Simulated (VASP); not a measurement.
# Hf2S (P6_3/mmc) in VASP: settings compared

Hf2S is run at these levels: PBEsol+D3(BJ), PBEsol+D4, PBEsol; tasks: single point.

All numbers are computed with VASP 6.6.1; they aren't measurements. Logs are shortened: lines on timing, memory, paths and dates and some standing lists are left out, and cuts for length are marked.

## (1) The cell of the first run

It takes space group P6_3/mmc (No. 194, hexagonal). The conventional cell has a = 3.307 Å, b = 3.307 Å, c = 11.597 Å, α = 90.00°, β = 90.00°, γ = 120.00°. Hf (site symmetry 3m) has 3 S at 2.57 Å and 10 Hf at 3.02 to 3.45 Å within 3.5 Å. S (site symmetry -6m2) has 6 Hf at 2.57 Å and 6 S at 3.31 Å within 3.4 Å.

## (2) Single point, PBEsol+D3(BJ)

Input file INCAR:

```
PREC = Accurate
ENCUT = 520
EDIFF = 1E-6
ISMEAR = 0
SIGMA = 0.1
LREAL = F
LASPH = T
NELM = 100
ALGO = Fast
ISIF = 2
LWAVE = F
LCHARG = F
GGA = PS
IVDW = 12
NBANDS = 35
```

Input file KPOINTS:

```
Automatic mesh
0
Gamma
  12 12 4
```

Input file POSCAR:

```
Hf2S
1.0
    3.3069954655      0.0000000000      0.0000000000
   -1.6534977327      2.8639420833      0.0000000000
    0.0000000000      0.0000000000     11.5965308055
Hf S
4 2
Direct
    0.6666666667      0.3333333333      0.8989175883
    0.3333333333      0.6666666667      0.3989175883
    0.6666666667      0.3333333333      0.6010824117
    0.3333333333      0.6666666667      0.1010824117
    0.0000000000      0.0000000000      0.7500000000
    0.0000000000      0.0000000000      0.2500000000
```

Potentials or basis: VASP PAW PBE potentials, release 64 (Hf_pv, S).

On the command line:

```console
$ cat potpaw_PBE.64/Hf_pv/POTCAR potpaw_PBE.64/S/POTCAR > POTCAR
$ mpirun -np 1 vasp_std > vasp.out
```

OUTCAR:

```text
PREC = Accurate
   ENCUT = 520
   EDIFF = 1E-6
   ISMEAR = 0
   LREAL = F
   LASPH = T
   NELM = 100
   ISIF = 2
   GGA = PS
   IVDW = 12
 IVDW          = 12

 ion  position               nearest neighbor table
   1  0.667  0.333  0.899-   5 2.57   5 2.57   5 2.57   4 3.02   4 3.02   4 3.02   3 3.45
   2  0.333  0.667  0.399-   6 2.57   6 2.57   6 2.57   3 3.02   3 3.02   3 3.02   4 3.45
   3  0.667  0.333  0.601-   5 2.57   5 2.57   5 2.57   2 3.02   2 3.02   2 3.02   1 3.45
   4  0.333  0.667  0.101-   6 2.57   6 2.57   6 2.57   1 3.02   1 3.02   1 3.02   2 3.45
   5  0.000  0.000  0.750-   1 2.57   3 2.57   1 2.57   3 2.57   1 2.57   3 2.57
   6  0.000  0.000  0.250-   2 2.57   4 2.57   2 2.57   4 2.57   2 2.57   4 2.57

  LATTYP: Found a hexagonal cell.
 ALAT       =     3.3069954655
 C/A-ratio  =     3.5066666787

  Lattice vectors:

 A1 = (   3.3069954655,   0.0000000000,   0.0000000000)
 A2 = (  -1.6534977327,   2.8639420833,   0.0000000000)
 A3 = (   0.0000000000,   0.0000000000,  11.5965308055)

Analysis of symmetry for initial positions (statically):
=====================================================================
 Subroutine PRICEL returns:
 Original cell was already a primitive cell.

 Routine SETGRP: Setting up the symmetry group for a
 hexagonal supercell.

 Subroutine GETGRP returns: Found 24 space group operations
 (whereof 12 operations were pure point group operations)
 out of a pool of 24 trial point group operations.

The static configuration has the point symmetry D_3d.
 The point group associated with its full space group is D_6h.

Analysis of symmetry for dynamics (positions and initial velocities):
=====================================================================
 Subroutine PRICEL returns:
 Original cell was already a primitive cell.

 Routine SETGRP: Setting up the symmetry group for a
 hexagonal supercell.

 Subroutine GETGRP returns: Found 24 space group operations
 (whereof 12 operations were pure point group operations)
 out of a pool of 24 trial point group operations.

The dynamic configuration has the point symmetry D_3d.
 The point group associated with its full space group is D_6h.

 Subroutine INISYM returns: Found 24 space group operations
 (whereof 12 operations are pure point group operations),
 and found     1 'primitive' translations

----------------------------------------------------------------------------------------

                                     Primitive cell

  volume of cell :     109.8312

  direct lattice vectors                    reciprocal lattice vectors
     3.306995466  0.000000000  0.000000000     0.302389287  0.174584536  0.000000000
    -1.653497733  2.863942083  0.000000000     0.000000000  0.349169072  0.000000000
     0.000000000  0.000000000 11.596530806     0.000000000  0.000000000  0.086232686

  length of vectors
     3.306995466  3.306995465 11.596530806     0.349169072  0.349169072  0.086232686

  position of ions in fractional coordinates (direct lattice)
     0.666666667  0.333333333  0.898917588
     0.333333333  0.666666667  0.398917588
     0.666666667  0.333333333  0.601082412
     0.333333333  0.666666667  0.101082412
     0.000000000  0.000000000  0.750000000
     0.000000000  0.000000000  0.250000000

  ion indices of the primitive-cell ions
   primitive index   ion index
                 1           1
                 2           2
                 3           3
                 4           4
                 5           5
                 6           6

----------------------------------------------------------------------------------------

 KPOINTS: Automatic mesh

Automatic generation of k-mesh.
 Grid dimensions read from file:
 generate k-points for:   12   12    4

 Generating k-lattice:

  Cartesian coordinates                     Fractional coordinates (reciprocal lattice)
     0.025199107  0.014548711  0.000000000     0.083333333  0.000000000  0.000000000
     0.000000000  0.029097423  0.000000000     0.000000000  0.083333333  0.000000000
     0.000000000  0.000000000  0.021558172     0.000000000  0.000000000  0.250000000

  Length of vectors
     0.029097423  0.029097423  0.021558172

  Shift w.r.t. Gamma in fractional coordinates (k-lattice)
     0.000000000  0.000000000  0.000000000

 Subroutine IBZKPT returns following result:
 ===========================================

 Found     57 irreducible k-points:

 Following reciprocal coordinates:
            Coordinates               Weight
  0.000000  0.000000  0.000000      1.000000
  0.083333 -0.000000  0.000000      6.000000
  0.166667 -0.000000  0.000000      6.000000
  0.250000 -0.000000  0.000000      6.000000
  0.333333 -0.000000  0.000000      6.000000
  0.416667 -0.000000  0.000000      6.000000
[... 16 lines left out ...]
  0.250000 -0.000000  0.250000     12.000000
  0.333333 -0.000000  0.250000     12.000000
 [... further k-points ...]
   k-points           NKPTS =     57   k-points in BZ     NKDIM =     57   number of bands    NBANDS=     35
   number of dos      NEDOS =    301   number of ions     NIONS =      6
   total plane-waves  NPLWV =  70560
   dimension x,y,z NGX =    28 NGY =   28 NGZ =   90
   dimension x,y,z NGXF=    56 NGYF=   56 NGZF=  180
   ions per type =               4   2
   NGX,Y,Z   is equivalent  to a cutoff of  14.08, 14.08, 12.90 a.u.
   NGXF,Y,Z  is equivalent  to a cutoff of  28.15, 28.15, 25.80 a.u.
 SYSTEM =  unknown system
   PREC   = accura    normal or accurate (medium, high low for compatibility)
   ISTART =      0    job   : 0-new  1-cont  2-samecut
   ICHARG =      2    charge: 1-file 2-atom 10-const
   ISPIN  =      1    spin polarized calculation?
   LNONCOLLINEAR =      F non collinear calculations
   LSORBIT =      F    spin-orbit coupling
   LASPH  =      T    aspherical Exc in radial PAW
   ENCUT  =  520.0 eV  38.22 Ry    6.18 a.u.   6.15  6.15 21.56*2*pi/ulx,y,z
   NELM   =    100;   NELMIN=  2; NELMDL= -5     # of ELM steps
   EDIFF  = 0.1E-05   stopping-criterion for ELM
   LREAL  =      F    real-space projection
   EDIFFG = 0.1E-04   stopping-criterion for IOM
   NSW    =      0    number of steps for IOM
   IBRION =     -1    ionic relax: 0-MD 1-quasi-New 2-CG
   NFREE  =      0    steps in history (QN), initial steepest desc. (CG)
   ISIF   =      2    stress and relaxation
   ISYM   =      2    0-nonsym 1-usesym 2-fastsym
   POTIM  = 0.5000    time-step for ionic-motion
   TEBEG  =    0.0;   TEEND  =   0.0 temperature during run
   PSTRESS=    0.0 pullay stress
   NELECT =      52.0000    total number of electrons
   NUPDOWN=      -1.0000    fix difference up-down
   EMIN   =  10.00;   EMAX   =-10.00  energy-range for DOS
   EFERMI =   0.00;   METHOD = LEGACY
   ISMEAR =     0;   SIGMA  =   0.10  broadening in eV -4-tet -1-fermi 0-gaus
   EFERMI_NEDOS =   21; number of points for ismear=-14 and -15
   IALGO  =     68    algorithm
   IMIX   =      4    mixing-type and parameters
     AMIX     =   0.40;   BMIX     =  1.00
     AMIX_MAG =   1.60;   BMIX_MAG =  1.00
  volume/ion in A,a.u.               =      18.31       123.53
  Fermi-wavevector in a.u.,A,eV,Ry     =   1.275951  2.411198 22.150976  1.628051
  Thomas-Fermi vector in A             =   2.408634
   LORBIT       =      0    0 simple, 1 ext, 2 COOP (PROOUT), +10 PAW based schemes
   GGA     = PS    functional components
   LHFCALC =     F    Hartree Fock is set to
   AEXX    =    0.0000 exact exchange contribution
   IVDW    =    12    specifies the selected vdW correction
   LEPSILON=     F    determine dielectric tensor
   LRPA    =     F    only Hartree local field effects (RPA)
 non-spin polarized calculation
 RMM-DIIS sequential band-by-band and
 Gauss-broadening in eV      SIGMA  =   0.10
  energy-cutoff  :      520.00
  volume of cell :      109.83
 maximum number of plane-waves:      3000
 NGX is ok and might be reduce to    28

 number of electron      52.0000001 magnetization

 Free energy of the ion-electron system (eV)
  ---------------------------------------------------
  ext. energy  EPLUGINS =         0.00000000
  ---------------------------------------------------
  free energy    TOTEN  =       -57.42343708 eV

  energy without entropy =      -57.40856275  energy(sigma->0) =      -57.41599992

 E-fermi :   6.6816     XC(G=0): -11.7500

 val. band max:        6.6783751050   @ k =   0.2500   0.0833   0.0000
 cond. band min:       6.6838601750   @ k =   0.0833   0.0833   0.0000
 fundamental gap:      0.0054850700
 Fermi energy:         6.6815859780

 k-point     1 :       0.0000    0.0000    0.0000
  band No.  band energies     occupation
      1     -24.4577      2.00000
      2     -24.3111      2.00000
      3     -23.9500      2.00000
      4     -23.8162      2.00000
      5     -23.8162      2.00000
      6     -23.8047      2.00000
[... 27 lines left out ...]
     34       9.3453      0.00000
     35       9.7943      0.00000

 k-point     2 :       0.0833   -0.0000    0.0000
  band No.  band energies     occupation
      1     -24.4455      2.00000
      2     -24.3019      2.00000
      3     -23.9764      2.00000
      4     -23.8673      2.00000
      5     -23.8259      2.00000
      6     -23.8211      2.00000
[... 27 lines left out ...]
     34       9.4585      0.00000
     35       9.8578      0.00000

 k-point     3 :       0.1667   -0.0000    0.0000
  band No.  band energies     occupation
      1     -24.4122      2.00000
      2     -24.2780      2.00000
      3     -24.0487      2.00000
      4     -23.9669      2.00000
      5     -23.8517      2.00000
      6     -23.8456      2.00000
[... 27 lines left out ...]
     34       9.3998      0.00000
     35       9.4499      0.00000
[... 723 lines left out ...]
 k-point    23 :       0.2500   -0.0000    0.2500
  band No.  band energies     occupation
      1     -24.3568      2.00000
      2     -24.2772      2.00000
      3     -24.1325      2.00000
      4     -24.0897      2.00000
      5     -23.9246      2.00000
      6     -23.8931      2.00000
[... 27 lines left out ...]
     34       9.6049      0.00000
     35      10.0300      0.00000

 k-point    24 :       0.3333   -0.0000    0.2500
  band No.  band energies     occupation
      1     -24.3304      2.00000
      2     -24.2709      2.00000
      3     -24.2307      2.00000
      4     -24.1970      2.00000
      5     -23.9946      2.00000
      6     -23.9501      2.00000
[... 27 lines left out ...]
     34       9.9362      0.00000
     35      10.3484      0.00000

 [... further k-points ...]

------------------------ aborting loop because EDIFF is reached ----------------------------------------

 Edisp (eV)   -2.98067

 E8    (eV) :    -2.1342

  FORCE on cell =-STRESS in cart. coord.  units (eV):
  Direction    XX          YY          ZZ          XY          YZ          ZX
  --------------------------------------------------------------------------------------
  -------------------------------------------------------------------------------------
  Total      -0.29168    -0.29168    -0.26936    -0.00000    -0.00000     0.00000
  in kB      -4.25497    -4.25497    -3.92938    -0.00000    -0.00000     0.00000
  external pressure =       -4.15 kB  Pullay stress =        0.00 kB

 VOLUME and BASIS-vectors are now :
 -----------------------------------------------------------------------------
  energy-cutoff  :      520.00
  volume of cell :      109.83
      direct lattice vectors                 reciprocal lattice vectors
     3.306995466  0.000000000  0.000000000     0.302389287  0.174584536  0.000000000
    -1.653497733  2.863942083  0.000000000     0.000000000  0.349169072  0.000000000
     0.000000000  0.000000000 11.596530806     0.000000000  0.000000000  0.086232686

 POSITION                                       TOTAL-FORCE (eV/Angst)
 -----------------------------------------------------------------------------------
      1.65350      0.95465     10.42433         0.000000      0.000000     -0.007400
     -0.00000      1.90929      4.62606        -0.000000     -0.000000     -0.007400
      1.65350      0.95465      6.97047         0.000000      0.000000      0.007400
     -0.00000      1.90929      1.17221        -0.000000     -0.000000      0.007400
      0.00000      0.00000      8.69740        -0.000000      0.000000     -0.000000
      0.00000      0.00000      2.89913        -0.000000      0.000000      0.000000
 -----------------------------------------------------------------------------------
    total drift:                                0.000000      0.000000      0.000000

  FREE ENERGIE OF THE ION-ELECTRON SYSTEM (eV)
  ---------------------------------------------------
  free  energy   TOTEN  =       -60.4041028728 eV

  energy  without entropy=      -60.3892285424  energy(sigma->0) =      -60.39666571
```

Run time: 4.3 min. Hardware: 1 thread of Oxide Virtual Turin-like, shared host; peak memory 0.33 GiB.

What came out:

```
Free energy                : -60.4041 eV
Pressure                   : -0.4 GPa
Largest force              : 0.007 eV/Å
Band gap on the k mesh     : zero (bands 26 and 27 overlap by 1.04 eV)
Dispersion energy per atom : -0.497 eV
```

Forces on the atoms (eV/Å):
```
Hf   0.000  0.000 -0.007
Hf   0.000  0.000 -0.007
Hf   0.000  0.000  0.007
Hf   0.000  0.000  0.007
S    0.000  0.000  0.000
S    0.000  0.000  0.000
```

Levels at points of the mesh, in eV from the Fermi level:
| k point | band 23 | band 24 | band 25 | band 26 | band 27 | band 28 | band 29 | band 30 |
| --- | --- | --- | --- | --- | --- | --- | --- | --- |
| (0.00, 0.00, 0.00) | -1.47 | -0.13 | -0.09 | 0.50 | 0.50 | 0.58 | 0.58 | 0.88 |
| (0.50, 0.00, 0.00) | -1.73 | -1.33 | -1.17 | -0.69 | -0.54 | 0.92 | 1.01 | 2.77 |
| (0.00, 0.00, 0.50) | -1.16 | -1.16 | 0.43 | 0.43 | 0.43 | 0.43 | 1.43 | 1.43 |
| (0.50, 0.00, 0.50) | -1.80 | -1.80 | -0.91 | -0.91 | 0.31 | 0.31 | 1.52 | 1.52 |

Caveat: the PAW data sets were made with another functional, which shifts forces and pressure a little; spin-orbit coupling is left out, which moves the levels of the heavy elements.

## (3) Single point, PBEsol+D3(BJ)

This run uses another cell than the first one, of 18.39 Å³/atom.

Input file INCAR:

```
SYSTEM = Hf2S
  ALGO = Fast
  EDIFF = 1E-6
  ENCUT = 520
  GGA = PS
  ISIF = 2
  ISMEAR = 0
  IVDW = 12
  LASPH = .TRUE.
  LCHARG = .FALSE.
  LREAL = .FALSE.
  LWAVE = .FALSE.
  NBANDS = 35
  NELM = 100
  PREC = Accurate
  SIGMA = 0.1
```

Input file KPOINTS:

```
k-points
0
G
  12 12 4
  0 0 0
```

Input file POSCAR:

```
Hf2S
1.0
    3.3127175720      0.0000000000      0.0000000000
   -1.6563587860      2.8688975729      0.0000000000
    0.0000000000      0.0000000000     11.6074251618
Hf S
4 2
Direct
    0.6666666667      0.3333333333      0.8988842804
    0.3333333333      0.6666666667      0.3988842804
    0.6666666667      0.3333333333      0.6011157196
    0.3333333333      0.6666666667      0.1011157196
    0.0000000000      0.0000000000      0.7500000000
    0.0000000000      0.0000000000      0.2500000000
```

Potentials or basis: VASP PAW PBE potentials, release 64 (Hf_pv, S).

On the command line:

```console
$ cat potpaw_PBE.64/Hf_pv/POTCAR potpaw_PBE.64/S/POTCAR > POTCAR
$ mpirun -np 1 vasp_std > vasp.out
```

OUTCAR:

```text
SYSTEM = Hf2S
   EDIFF = 1E-6
   ENCUT = 520
   GGA = PS
   ISIF = 2
   ISMEAR = 0
   IVDW = 12
   LASPH = .TRUE.
   LREAL = .FALSE.
   NELM = 100
   PREC = Accurate
 IVDW          = 12

 ion  position               nearest neighbor table
   1  0.667  0.333  0.899-   5 2.58   5 2.58   5 2.58   4 3.03   4 3.03   4 3.03   3 3.46
   2  0.333  0.667  0.399-   6 2.58   6 2.58   6 2.58   3 3.03   3 3.03   3 3.03   4 3.46
   3  0.667  0.333  0.601-   5 2.58   5 2.58   5 2.58   2 3.03   2 3.03   2 3.03   1 3.46
   4  0.333  0.667  0.101-   6 2.58   6 2.58   6 2.58   1 3.03   1 3.03   1 3.03   2 3.46
   5  0.000  0.000  0.750-   1 2.58   3 2.58   1 2.58   3 2.58   1 2.58   3 2.58
   6  0.000  0.000  0.250-   2 2.58   4 2.58   2 2.58   4 2.58   2 2.58   4 2.58

  LATTYP: Found a hexagonal cell.
 ALAT       =     3.3127175720
 C/A-ratio  =     3.5038982073

  Lattice vectors:

 A1 = (   3.3127175720,   0.0000000000,   0.0000000000)
 A2 = (  -1.6563587860,   2.8688975729,   0.0000000000)
 A3 = (   0.0000000000,   0.0000000000,  11.6074251618)

Analysis of symmetry for initial positions (statically):
=====================================================================
 Subroutine PRICEL returns:
[... 189 lines left out ...]

 k-point     1 :       0.0000    0.0000    0.0000
  band No.  band energies     occupation
      1     -24.5008      2.00000
      2     -24.3560      2.00000
      3     -24.0003      2.00000
      4     -23.8701      2.00000
      5     -23.8701      2.00000
      6     -23.8588      2.00000
[... 901 lines left out ...]
     34       9.8821      0.00000
     35      10.3728      0.00000

 [... further k-points ...]

------------------------ aborting loop because EDIFF is reached ----------------------------------------

 Edisp (eV)   -2.96742

 E8    (eV) :    -2.1247

  FORCE on cell =-STRESS in cart. coord.  units (eV):
  Direction    XX          YY          ZZ          XY          YZ          ZX
  --------------------------------------------------------------------------------------
  -------------------------------------------------------------------------------------
  Total      -0.74444    -0.74444    -0.72926     0.00000     0.00000     0.00000
  in kB     -10.81194   -10.81194   -10.59156     0.00000     0.00000     0.00000
  external pressure =      -10.74 kB  Pullay stress =        0.00 kB

 VOLUME and BASIS-vectors are now :
 -----------------------------------------------------------------------------
  energy-cutoff  :      520.00
  volume of cell :      110.32
      direct lattice vectors                 reciprocal lattice vectors
     3.312717572  0.000000000  0.000000000     0.301866965  0.174282974  0.000000000
    -1.656358786  2.868897573  0.000000000     0.000000000  0.348565947  0.000000000
     0.000000000  0.000000000 11.607425162     0.000000000  0.000000000  0.086151751

 POSITION                                       TOTAL-FORCE (eV/Angst)
 -----------------------------------------------------------------------------------
      1.65636      0.95630     10.43373        -0.000000     -0.000000     -0.007558
     -0.00000      1.91260      4.63002        -0.000000      0.000000     -0.007558
      1.65636      0.95630      6.97741        -0.000000      0.000000      0.007558
     -0.00000      1.91260      1.17369         0.000000      0.000000      0.007558
      0.00000      0.00000      8.70557         0.000000     -0.000000     -0.000000
      0.00000      0.00000      2.90186         0.000000      0.000000     -0.000000
 -----------------------------------------------------------------------------------
    total drift:                                0.000000     -0.000000      0.000000

  FREE ENERGIE OF THE ION-ELECTRON SYSTEM (eV)
  ---------------------------------------------------
  free  energy   TOTEN  =       -60.4020320623 eV

  energy  without entropy=      -60.3872241361  energy(sigma->0) =      -60.39462810
```

Wall time 2.6 min (1 thread of Oxide Virtual Turin-like, shared host); peak memory 0.32 GiB.

What came out:

- Free energy: -60.4020 eV
- Pressure: -1.1 GPa
- Largest force: 0.008 eV/Å
- Band gap on the k mesh: zero (bands 26 and 27 overlap by 1.04 eV)
- Dispersion energy per atom: -0.495 eV

Forces in eV/Å, atoms in the order of the input:
```
Hf   0.000  0.000 -0.008
Hf   0.000  0.000 -0.008
Hf   0.000  0.000  0.008
Hf   0.000  0.000  0.008
S    0.000  0.000  0.000
S    0.000  0.000  0.000
```

Caveat: three body term missing; the PAW data sets were made with another functional, which shifts forces and pressure a little; spin-orbit coupling is left out, which moves the levels of the heavy elements.

(Continued in part 2 of 2.)

The gap in the log of VASP goes by the Fermi energy; the results here count the filled bands.